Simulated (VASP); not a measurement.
# Ag9Te2P2O8 (a cell with a defect): single point with PBE

System: Ag9Te2P2O8 (a cell with a defect).

```
CELL_PARAMETERS angstrom
7.14489 0.00000 0.00000
0.00000 7.14489 0.00000
0.00000 0.00000 7.39966
ATOMIC_POSITIONS crystal
Ag 0.80320 0.72105 0.27550
Ag 0.18000 0.85022 0.19340
Ag 0.78476 0.27025 0.26785
Ag 0.14589 0.24371 0.23306
Ag 0.68386 0.73732 0.86323
Ag 0.30181 0.71837 0.82473
Ag 0.62376 0.28098 0.79613
Ag 0.26258 0.27078 0.77383
Ag 0.46215 0.97787 0.58082
Te 0.98975 0.49696 0.99796
Te 0.45803 0.00020 0.01055
P 0.47367 0.49921 0.43644
P 0.94323 0.99219 0.58697
O 0.50565 0.33574 0.30089
O 0.44527 0.70866 0.34942
O 0.78973 0.91871 0.46430
O 0.12237 0.92907 0.46748
O 0.92042 0.20084 0.62438
O 0.96463 0.88235 0.76603
O 0.64165 0.49624 0.57051
O 0.28584 0.48330 0.56463
```

```json
{
 "Program": "VASP 6.6.1",
 "Task": "single point",
 "Functional": "PBE",
 "Potentials or basis": "VASP PAW PBE potentials, release 64 (Ag, Te, P, O)",
 "Cutoff": "520 eV",
 "k mesh": "2 × 2 × 2",
 "Occupations": "fermi-dirac, width 0.05 eV",
 "Spin": "no spin polarisation",
 "Dipole correction": "no",
 "Charge": "-1",
 "Further INCAR settings": "ALGO = Normal; EDIFF = 1e-06; NBANDS = 100; NELECT = 170.0"
}
```

| Quantity | Value |
| --- | --- |
| Largest force | 3.873 eV/Å |

Forces in eV/Å, atoms in the order of the input:
```
Ag   0.396 -1.799 -2.080
Ag  -0.528 -0.779 -0.349
Ag   1.109 -0.085 -0.296
Ag   0.794 -0.048  0.013
Ag   0.685 -0.291 -0.148
Ag  -0.856 -0.471 -0.413
Ag   1.241 -0.002  0.050
Ag  -0.912 -0.492  0.263
Ag  -0.060 -0.328 -0.211
Te  -0.611  0.108  0.799
Te   0.551  1.053 -0.699
P   -1.735  2.819  2.011
P    2.688 -1.161  0.362
O   -2.471  0.534  0.136
O    1.034 -2.611  0.435
O   -2.942  1.272  0.571
O    0.370  1.641  1.309
O    0.252  0.564 -0.204
O   -0.285 -0.197  0.174
O    0.315  0.485 -0.187
O    0.968 -0.211 -1.536
```

Levels at points of the mesh, in eV from the Fermi level:
| k point | band 83 | band 84 | band 85 | band 86 | band 87 | band 88 |
| --- | --- | --- | --- | --- | --- | --- |
| (0.00, 0.00, 0.00) | -0.74 | -0.63 | -0.31 | 0.18 | 1.41 | 1.84 |
| (0.50, 0.00, 0.00) | -0.84 | -0.69 | -0.68 | 1.18 | 1.65 | 2.43 |
| (0.00, 0.50, 0.00) | -0.67 | -0.54 | -0.46 | 1.20 | 1.71 | 2.38 |
| (0.50, 0.50, 0.00) | -0.75 | -0.46 | -0.20 | 1.59 | 1.78 | 2.17 |
| (0.00, 0.00, 0.50) | -0.76 | -0.54 | -0.33 | 0.75 | 1.87 | 2.07 |
| (0.50, 0.00, 0.50) | -0.91 | -0.65 | -0.49 | 1.61 | 1.84 | 2.54 |
| (0.00, 0.50, 0.50) | -0.93 | -0.72 | -0.63 | 1.55 | 1.88 | 1.97 |
| (0.50, 0.50, 0.50) | -0.73 | -0.65 | -0.28 | 1.25 | 1.39 | 1.73 |

Wall time 19 min on 1 thread of Intel Xeon 8259CL, on a shared host, peak memory 0.55 GiB.

Caveat: the k points lie up to 0.44 Å⁻¹ apart; the cell carries a net charge on a neutralising background, which shifts energy and pressure; the cell is charged against a uniform background, so pressure and absolute levels hang on convention; the atoms stand as in a frame of molecular dynamics; spin-orbit coupling is left out, which moves the levels of the heavy elements.
